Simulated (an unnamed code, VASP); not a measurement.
**Os in VASP and in the unnamed code**

INCAR

```
SYSTEM = Os
  ALGO = Normal
  EDIFF = 1E-7
  ENCUT = 520
  ISIF = 2
  ISMEAR = -1
  LASPH = .True.
  LCHARG = .True.
  LELF = .True.
  LREAL = .False.
  LVHAR = .True.
  LWAVE = .False.
  NBANDS = 10
  NELM = 100
  PREC = Accurate
  SIGMA = 0.08
```

KPOINTS

```
k-points
0
Gamma
  19 19 19
  0 0 0
```

Contents of POSCAR:

```
Os
1.0
    0.0000000000      1.7939588559      1.7939588559
    1.7939588559      0.0000000000      1.7939588559
    1.7939588559      1.7939588559      0.0000000000
Os
1
Direct
    0.0000000000      0.0000000000      0.0000000000
```

Input for the unnamed code:

```yaml
crystal:
  lattice:
    - [0.0, 1.7939588559, 1.7939588559]
    - [1.7939588559, 0.0, 1.7939588559]
    - [1.7939588559, 1.7939588559, 0.0]
  atoms:
    - { symbol: Os, position: [0.0, 0.0, 0.0] }
kpoints:
  mp_grid: { grid: [19, 19, 19] }
scf:
  occupations: { method: fermi_dirac, width: 0.08 }
hamiltonian:
  xc: lda
  pseudopotentials: { kind: paw, source: dft }
output:
  forces: true
  stress: true
  eigenvalues: true
```

Change from the starting cell: volume scaled by 0.84, PAW files, source dft.

Alike in both runs: task single point; functional LDA; k mesh 19 × 19 × 19; occupations fermi-dirac, width 0.08 eV; no spin polarisation.

|  | VASP | unnamed code |
| --- | --- | --- |
| version | VASP 6.6.1 | unnamed code |
| potentials or method | VASP PAW LDA potentials, release 64 (Os) | PAW with other files of the unnamed code's library (source dft), scalar-relativistic |
| plane-wave cutoff (eV) | 520 | 480 |
| valence electrons in the cell | 8 | 16 |

|  | VASP | unnamed code | unnamed code less VASP |
| --- | --- | --- | --- |
| pressure (GPa) | 120.4 | 115.4 | -5.02 |

LDA's correlation is that of Perdew and Zunger in VASP and of Perdew and Wang (1992) in the unnamed code. Both programs put the cell under a high pressure, so it lies far from rest at this level. VASP's potentials hold 8 valence electrons a cell and the unnamed code's 16, so a difference there can come from the potentials and not from the codes.

Neither program's run includes spin-orbit coupling. Noted on VASP's run: the cell as given lies far from equilibrium.

Run times:

|  | VASP | unnamed code |
| --- | --- | --- |
| wall time | not given | 2.6 s |
| run on | 1 core | 1 thread |
| processor | Intel Xeon 6975P-C (Granite Rapids) | Arm Neoverse V1 |
| launch command | `mpirun -np 1 vasp_std > vasp.out` | `dft run input.yaml --threads 1 --pin off --max-ram 2048MiB --backend cpu --events-out ev --progress --plain --runs-dir out` |

Each run was timed once on a host shared with other jobs, which can slow it. A time includes anything else that the run computed. The unnamed code was a development build.
